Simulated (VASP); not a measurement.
# Cs (Im-3m) in VASP: notebook

The runs below take Cs through single point, with r2SCAN.

All numbers are computed with VASP 6.6.1; they aren't measurements. Logs are shortened: lines on timing, memory, paths and dates and some standing lists are left out, and cuts for length are marked.

## (1) The cell of the first run

It takes space group Im-3m (No. 229, cubic). Conventional cell: a = 6.270 Å, b = 6.270 Å, c = 6.270 Å, α = 90.00°, β = 90.00°, γ = 90.00°.

## (2) Single point, r2SCAN

POSCAR reads:

```
Cs
1.0
   -3.1348857123      3.1348857123      3.1348857123
    3.1348857123     -3.1348857123      3.1348857123
    3.1348857123      3.1348857123     -3.1348857123
Cs
1
Direct
    0.0000000000      0.0000000000      0.0000000000
```

INCAR.step1 reads:

```
PREC = Accurate ; ENCUT = 520
ISMEAR = -1 ; SIGMA = 0.6
LREAL = False ; LASPH = True
NELM = 60 ; NBANDS = 10
GGA = PE ; ALGO = Normal
EDIFF = 1E-4 ; LWAVE = True
LCHARG = False
```

INCAR.step2 reads:

```
PREC = Accurate ; ENCUT = 520
EDIFF = 1E-6 ; ISMEAR = -1
SIGMA = 0.6 ; LREAL = False
LASPH = True ; NELM = 60
ALGO = Normal ; ISIF = 2
LWAVE = False ; LCHARG = True
METAGGA = R2SCAN ; LMIXTAU = True
LELF = True ; LVHAR = True
NBANDS = 10 ; ISTART = 1
```

KPOINTS reads:

```
Automatic mesh
0
Gamma
  7 7 7
```

Potentials or basis: VASP PAW PBE potentials, release 64 (Cs_sv).

Launch:

```
$ cat potpaw_PBE.64/Cs_sv/POTCAR > POTCAR
$ cp INCAR.step1 INCAR
$ mpirun -np 1 vasp_std > vasp.out
$ cp INCAR.step2 INCAR
$ mpirun -np 1 vasp_std > vasp.out
```

OUTCAR:

```text
PREC = Accurate
   ENCUT = 520
   EDIFF = 1E-6
   ISMEAR = -1
   LREAL = False
   LASPH = True
   NELM = 60
   ISIF = 2
   METAGGA = R2SCAN
   ISTART = 1

 ion  position               nearest neighbor table
   1  0.000  0.000  0.000-

  LATTYP: Found a body centered cubic cell.
 ALAT       =     6.2697714246

  Lattice vectors:

 A1 = (  -3.1348857123,   3.1348857123,   3.1348857123)
 A2 = (   3.1348857123,  -3.1348857123,   3.1348857123)
 A3 = (   3.1348857123,   3.1348857123,  -3.1348857123)

Analysis of symmetry for initial positions (statically):
=====================================================================
 Subroutine PRICEL returns:
 Original cell was already a primitive cell.

 Routine SETGRP: Setting up the symmetry group for a
 body centered cubic supercell.

 Subroutine GETGRP returns: Found 48 space group operations
 (whereof 48 operations were pure point group operations)
 out of a pool of 48 trial point group operations.

The static configuration has the point symmetry O_h .

Analysis of symmetry for dynamics (positions and initial velocities):
=====================================================================
 Subroutine PRICEL returns:
 Original cell was already a primitive cell.

 Routine SETGRP: Setting up the symmetry group for a
 body centered cubic supercell.

 Subroutine GETGRP returns: Found 48 space group operations
 (whereof 48 operations were pure point group operations)
 out of a pool of 48 trial point group operations.

The dynamic configuration has the point symmetry O_h .

 Subroutine INISYM returns: Found 48 space group operations
 (whereof 48 operations are pure point group operations),
 and found     1 'primitive' translations

----------------------------------------------------------------------------------------

                                     Primitive cell

  volume of cell :     123.2325

  direct lattice vectors                    reciprocal lattice vectors
    -3.134885712  3.134885712  3.134885712     0.000000000  0.159495448  0.159495448
     3.134885712 -3.134885712  3.134885712     0.159495448  0.000000000  0.159495448
     3.134885712  3.134885712 -3.134885712     0.159495448  0.159495448  0.000000000

  length of vectors
     5.429781330  5.429781330  5.429781330     0.225560625  0.225560625  0.225560625

  position of ions in fractional coordinates (direct lattice)
     0.000000000  0.000000000  0.000000000

  ion indices of the primitive-cell ions
   primitive index   ion index
                 1           1

----------------------------------------------------------------------------------------

 KPOINTS: Automatic mesh

Automatic generation of k-mesh.
 Grid dimensions read from file:
 generate k-points for:    7    7    7

 Generating k-lattice:

  Cartesian coordinates                     Fractional coordinates (reciprocal lattice)
     0.000000000  0.022785064  0.022785064     0.142857143  0.000000000  0.000000000
     0.022785064  0.000000000  0.022785064     0.000000000  0.142857143  0.000000000
     0.022785064  0.022785064  0.000000000     0.000000000  0.000000000  0.142857143

  Length of vectors
     0.032222946  0.032222946  0.032222946

  Shift w.r.t. Gamma in fractional coordinates (k-lattice)
     0.000000000  0.000000000  0.000000000

 Subroutine IBZKPT returns following result:
 ===========================================

 Found     20 irreducible k-points:

 Following reciprocal coordinates:
            Coordinates               Weight
  0.000000  0.000000  0.000000      1.000000
  0.142857  0.000000  0.000000     12.000000
  0.285714  0.000000  0.000000     12.000000
  0.428571  0.000000  0.000000     12.000000
  0.142857  0.142857  0.000000     24.000000
  0.285714  0.142857 -0.000000     48.000000
[... 12 lines left out ...]
 -0.428571 -0.428571  0.285714      8.000000
 -0.428571  0.428571  0.428571      6.000000
   k-points           NKPTS =     20   k-points in BZ     NKDIM =     20   number of bands    NBANDS=     10
   number of dos      NEDOS =    301   number of ions     NIONS =      1
   total plane-waves  NPLWV =  64000
   dimension x,y,z NGX =    40 NGY =   40 NGZ =   40
   dimension x,y,z NGXF=    80 NGYF=   80 NGZF=   80
   ions per type =               1
   NGX,Y,Z   is equivalent  to a cutoff of  12.25, 12.25, 12.25 a.u.
   NGXF,Y,Z  is equivalent  to a cutoff of  24.49, 24.49, 24.49 a.u.
 SYSTEM =  unknown system
   PREC   = accura    normal or accurate (medium, high low for compatibility)
   ISTART =      1    job   : 0-new  1-cont  2-samecut
   ICHARG =      0    charge: 1-file 2-atom 10-const
   ISPIN  =      1    spin polarized calculation?
   LNONCOLLINEAR =      F non collinear calculations
   LSORBIT =      F    spin-orbit coupling
   LASPH  =      T    aspherical Exc in radial PAW
   ENCUT  =  520.0 eV  38.22 Ry    6.18 a.u.  10.10 10.10 10.10*2*pi/ulx,y,z
   NELM   =     60;   NELMIN=  2; NELMDL=  0     # of ELM steps
   EDIFF  = 0.1E-05   stopping-criterion for ELM
   LREAL  =      F    real-space projection
   EDIFFG = 0.1E-04   stopping-criterion for IOM
   NSW    =      0    number of steps for IOM
   IBRION =     -1    ionic relax: 0-MD 1-quasi-New 2-CG
   NFREE  =      0    steps in history (QN), initial steepest desc. (CG)
   ISIF   =      2    stress and relaxation
   ISYM   =      2    0-nonsym 1-usesym 2-fastsym
   POTIM  = 0.5000    time-step for ionic-motion
   TEBEG  =    0.0;   TEEND  =   0.0 temperature during run
   PSTRESS=    0.0 pullay stress
   NELECT =       9.0000    total number of electrons
   NUPDOWN=      -1.0000    fix difference up-down
   EMIN   =  10.00;   EMAX   =-10.00  energy-range for DOS
   EFERMI =   0.00;   METHOD = LEGACY
   ISMEAR =    -1;   SIGMA  =   0.60  broadening in eV -4-tet -1-fermi 0-gaus
   EFERMI_NEDOS =   21; number of points for ismear=-14 and -15
   IALGO  =     38    algorithm
   IMIX   =      4    mixing-type and parameters
     AMIX     =   0.40;   BMIX     =  1.00
     AMIX_MAG =   1.60;   BMIX_MAG =  1.00
  volume/ion in A,a.u.               =     123.23       831.61
  Fermi-wavevector in a.u.,A,eV,Ry     =   0.684301  1.293142  6.371174  0.468268
  Thomas-Fermi vector in A             =   1.763915
   LORBIT       =      0    0 simple, 1 ext, 2 COOP (PROOUT), +10 PAW based schemes
   METAGGA = R2SCAN    functional components
   LHFCALC =     F    Hartree Fock is set to
   AEXX    =    0.0000 exact exchange contribution
   IVDW    =     0    specifies the selected vdW correction
   LEPSILON=     F    determine dielectric tensor
   LRPA    =     F    only Hartree local field effects (RPA)
 non-spin polarized calculation
  energy-cutoff  :      520.00
  volume of cell :      123.23
 maximum number of plane-waves:      3337
   NGX = 21   NGY = 21   NGZ = 21

 number of electron       8.9999999 magnetization

 Free energy of the ion-electron system (eV)
  ---------------------------------------------------
  ext. energy  EPLUGINS =         0.00000000
  ---------------------------------------------------
  free energy    TOTEN  =       -25.65761992 eV

  energy without entropy =      -24.48313369  energy(sigma->0) =      -25.07037681

 E-fermi :   0.0172     XC(G=0):  -5.3999

 val. band max:       -0.0808521980   @ k =   0.1429   0.1429   0.1429
 cond. band min:       0.0719212121   @ k =   0.2857   0.1429  -0.0000
 fundamental gap:      0.1527734101
 Fermi energy:         0.0171854981

 k-point     1 :       0.0000    0.0000    0.0000
  band No.  band energies     occupation
      1     -24.4094      2.00000
      2     -10.7952      2.00000
      3     -10.7952      2.00000
      4     -10.7952      2.00000
      5      -1.2742      1.79176
      6       3.1542      0.01067
      7       3.1542      0.01067
      8       3.1542      0.01067
      9       3.9568      0.00281
     10       3.9568      0.00281

 k-point     2 :       0.1429    0.0000    0.0000
  band No.  band energies     occupation
      1     -24.4084      2.00000
      2     -10.8161      2.00000
      3     -10.8018      2.00000
      4     -10.7953      2.00000
      5      -1.0560      1.71350
      6       2.8484      0.01769
      7       2.9138      0.01588
      8       3.3696      0.00746
      9       3.7348      0.00407
     10       3.9133      0.00302

 k-point     3 :       0.2857    0.0000    0.0000
  band No.  band energies     occupation
      1     -24.4062      2.00000
      2     -10.8621      2.00000
      3     -10.8167      2.00000
      4     -10.7955      2.00000
      5      -0.4575      1.37613
      6       2.0603      0.06427
      7       2.5227      0.03026
      8       3.8742      0.00323
      9       3.9644      0.00278
     10       3.9960      0.00263

 k-point     4 :       0.4286    0.0000    0.0000
  band No.  band energies     occupation
      1     -24.4045      2.00000
      2     -10.8980      2.00000
      3     -10.8285      2.00000
      4     -10.7958      2.00000
      5       0.3197      0.75307
      6       1.3473      0.19649
      7       2.2847      0.04466
      8       3.8895      0.00314
      9       4.2773      0.00165
     10       4.9465      0.00054
[... 170 lines left out ...]
 k-point    18 :      -0.4286    0.4286    0.2857
  band No.  band energies     occupation
      1     -24.4021      2.00000
      2     -10.8797      2.00000
      3     -10.8532      2.00000
      4     -10.8426      2.00000
      5       0.8432      0.40307
      6       1.3371      0.19952
      7       2.6774      0.02346
      8       2.8896      0.01653
      9       3.7168      0.00419
     10       4.7549      0.00074

 k-point    19 :      -0.4286   -0.4286    0.2857
  band No.  band energies     occupation
      1     -24.4014      2.00000
      2     -10.8726      2.00000
      3     -10.8726      2.00000
      4     -10.8456      2.00000
      5       1.1528      0.26187
      6       1.1528      0.26187
      7       2.3934      0.03740
      8       3.5486      0.00554
      9       3.5486      0.00554
     10       4.8221      0.00067

 k-point    20 :      -0.4286    0.4286    0.4286
  band No.  band energies     occupation
      1     -24.4007      2.00000
      2     -10.8705      2.00000
      3     -10.8668      2.00000
      4     -10.8668      2.00000
      5       1.0452      0.30544
      6       1.1674      0.25640
      7       3.2591      0.00896
      8       3.3290      0.00798
      9       3.3290      0.00798
     10       4.8460      0.00064

------------------------ aborting loop because EDIFF is reached ----------------------------------------

  FORCE on cell =-STRESS in cart. coord.  units (eV):
  Direction    XX          YY          ZZ          XY          YZ          ZX
  --------------------------------------------------------------------------------------
  -------------------------------------------------------------------------------------
  Total        0.0804975      0.0804975      0.0804975      0.0000000     -0.0000000      0.0000000
  in kB        1.0465686      1.0465686      1.0465686      0.0000000     -0.0000000      0.0000000
  external PRESSURE =       1.0465686 kB  Pullay stress =       0.0000000 kB

 VOLUME and BASIS-vectors are now :
 -----------------------------------------------------------------------------
  energy-cutoff  :      520.00
  volume of cell :      123.23
      direct lattice vectors                 reciprocal lattice vectors
    -3.134885712  3.134885712  3.134885712     0.000000000  0.159495448  0.159495448
     3.134885712 -3.134885712  3.134885712     0.159495448  0.000000000  0.159495448
     3.134885712  3.134885712 -3.134885712     0.159495448  0.159495448  0.000000000

 POSITION                                       TOTAL-FORCE (eV/Angst)
 -----------------------------------------------------------------------------------
      0.00000      0.00000      0.00000         0.000000      0.000000     -0.000000
 -----------------------------------------------------------------------------------
    total drift:                               -0.000000      0.000000     -0.000000

  FREE ENERGIE OF THE ION-ELECTRON SYSTEM (eV)
  ---------------------------------------------------
  free  energy   TOTEN  =       -25.6576199222 eV

  energy  without entropy=      -24.4831336900  energy(sigma->0) =      -25.07037681
```

It took 68 s on 1 thread of AMD EPYC 9R45 (Zen 5), shared host; peak memory 0.23 GiB.

What came out:

| Quantity | Value |
| --- | --- |
| Free energy | -25.6576 eV |
| Pressure | 0.1 GPa |
| Band gap on the k mesh | zero (an odd number of electrons rules out a gap without spin polarisation) |

Caveat: so wide a smearing shifts energies and pressures; the PAW data sets were made with another functional, which shifts forces and pressure a little; spin-orbit coupling is left out, which moves the levels of the heavy elements.

## (3) Single point, r2SCAN

POSCAR is that of step 2.

INCAR.step1 reads:

```
PREC = Accurate
ENCUT = 520
ISMEAR = 1
SIGMA = 0.01
LREAL = F
LASPH = T
NELM = 100
NBANDS = 10
GGA = PE
ALGO = Normal
EDIFF = 1E-4
LWAVE = T
LCHARG = F
```

INCAR.step2 reads:

```
PREC = Accurate
ENCUT = 520
EDIFF = 1E-6
ISMEAR = 1
SIGMA = 0.01
LREAL = F
LASPH = T
NELM = 100
ALGO = Normal
ISIF = 2
LWAVE = F
LCHARG = F
METAGGA = R2SCAN
LMIXTAU = T
NBANDS = 10
ISTART = 1
```

KPOINTS is that of step 2.

Potentials or basis: VASP PAW PBE potentials, release 64 (Cs_sv).

Launch:

```
$ cat potpaw_PBE.64/Cs_sv/POTCAR > POTCAR
$ cp INCAR.step1 INCAR
$ mpirun -np 1 vasp_std > vasp.out
$ cp INCAR.step2 INCAR
$ mpirun -np 1 vasp_std > vasp.out
```

Wall time 85 s (1 thread of Intel Xeon 8481C, shared host); peak memory 0.26 GiB.

Results (log left out):

```
Free energy            : -25.0205 eV
Pressure               : 0.0 GPa
Band gap on the k mesh : zero (an odd number of electrons rules out a gap without spin polarisation)
```

Levels at points of the mesh, in eV from the Fermi level:
```csv
k point,band 1,band 2,band 3,band 4,band 5,band 6,band 7,band 8,band 9,band 10
"(0.00, 0.00, 0.00)",-24.81,-11.18,-11.18,-11.18,-1.68,2.80,2.80,2.80,3.63,3.63
```

Caveat: the PAW data sets were made with another functional, which shifts forces and pressure a little; spin-orbit coupling is left out, which moves the levels of the heavy elements.

## (4) Single point, r2SCAN

POSCAR is that of step 3.

INCAR.step1 reads:

```
ALGO = Normal
EDIFF = 1E-4
ENCUT = 520
GGA = PE
ISMEAR = 1
LASPH = True
LCHARG = False
LREAL = False
LWAVE = True
NBANDS = 10
NELM = 60
PREC = Accurate
SIGMA = 0.03
```

INCAR.step2 reads:

```
ALGO = Normal
EDIFF = 1E-6
ENCUT = 520
ISIF = 2
ISMEAR = 1
ISTART = 1
LASPH = True
LCHARG = False
LMIXTAU = True
LREAL = False
LWAVE = False
METAGGA = R2SCAN
NBANDS = 10
NELM = 60
PREC = Accurate
SIGMA = 0.03
```

KPOINTS reads:

```
k-points
0
Gamma
  7 7 7
```

Launch:

```
$ cat potpaw_PBE.64/Cs_sv/POTCAR > POTCAR
$ cp INCAR.step1 INCAR
$ mpirun -np 1 vasp_std > vasp.out
$ cp INCAR.step2 INCAR
$ mpirun -np 1 vasp_std > vasp.out
```

It took 98 s on 1 thread of Intel Xeon (Emerald Rapids), shared host; peak memory 0.26 GiB.

It converged, with:

```
Free energy            : -25.0208 eV
Pressure               : 0.0 GPa
Band gap on the k mesh : zero (an odd number of electrons rules out a gap without spin polarisation)
```

Levels at points of the mesh, in eV from the Fermi level:
| k point | band 3 | band 4 | band 5 | band 6 | band 7 | band 8 |
| --- | --- | --- | --- | --- | --- | --- |
| (0.00, 0.00, 0.00) | -11.19 | -11.19 | -1.69 | 2.79 | 2.79 | 2.79 |

Caveat: the PAW data sets were made with another functional, which shifts forces and pressure a little; spin-orbit coupling is left out, which moves the levels of the heavy elements.

## (5) Single point, r2SCAN

POSCAR is that of step 4.

INCAR.step1 reads:

```
SYSTEM = Cs
  PREC = Accurate
  ENCUT = 520
  ISMEAR = 0
  SIGMA = 0.3
  LREAL = .False.
  LASPH = .True.
  NELM = 60
  NBANDS = 10
  GGA = PE
  ALGO = Normal
  EDIFF = 1E-4
  LWAVE = .True.
  LCHARG = .False.
```

INCAR.step2 reads:

```
SYSTEM = Cs
  PREC = Accurate
  ENCUT = 520
  EDIFF = 1E-7
  ISMEAR = 0
  SIGMA = 0.3
  LREAL = .False.
  LASPH = .True.
  NELM = 60
  ALGO = Normal
  ISIF = 2
  LWAVE = .False.
  LCHARG = .True.
  METAGGA = R2SCAN
  LMIXTAU = .True.
  LELF = .True.
  LVHAR = .True.
  NBANDS = 10
  ISTART = 1
```

KPOINTS reads:

```
regular mesh
0
Gamma
  7 7 7
  0 0 0
```

Launch:

```
$ cat potpaw_PBE.64/Cs_sv/POTCAR > POTCAR
$ cp INCAR.step1 INCAR
$ mpirun -np 1 vasp_std > vasp.out
$ cp INCAR.step2 INCAR
$ mpirun -np 1 vasp_std > vasp.out
```

It took 2 min on 1 thread of Intel Xeon Platinum 8259CL at 2.50GHz (Skylake/Cascade Lake), shared host; peak memory 0.26 GiB.

The run converged. Its results:

```yaml
Free_energy: -25.0462 eV
Pressure: 0.0 GPa
Band_gap_on_the_k_mesh: zero (an odd number of electrons rules out a gap without spin polarisation)
```

Levels at points of the mesh, in eV from the Fermi level:
```
           k point  band 1  band 2  band 3  band 4  band 5  band 6  band 7  band 8  band 9  band 10
(0.00, 0.00, 0.00)  -24.83  -11.20  -11.20  -11.20   -1.70    2.78    2.78    2.78    3.61     3.61
```

Caveat: so wide a smearing shifts energies and pressures; the PAW data sets were made with another functional, which shifts forces and pressure a little; spin-orbit coupling is left out, which moves the levels of the heavy elements.

## (6) Overview

| smearing | gap on the mesh (eV) | pressure (GPa) |
| --- | --- | --- |
| fermi-dirac 0.6 eV | none | 0.1 |
| methfessel-paxton 0.01 eV | none | 0.0 |
| methfessel-paxton 0.03 eV | none | 0.0 |
| gaussian 0.3 eV | none | 0.0 |

Alike in all rows: task single point; level r2SCAN; potentials or basis VASP PAW PBE potentials, release 64 (Cs_sv); no spin polarisation; cell as given; k mesh 7 × 7 × 7; cutoff (eV) 520.

Caveats: the PAW data sets were made with another functional, which shifts forces and pressure a little; spin-orbit coupling is left out, which moves the levels of the heavy elements; so wide a smearing shifts energies and pressures (at least some runs).

Absolute energies hang on the potentials; compare differences alone.

The gap in the log of VASP goes by the Fermi energy; the results here count the filled bands.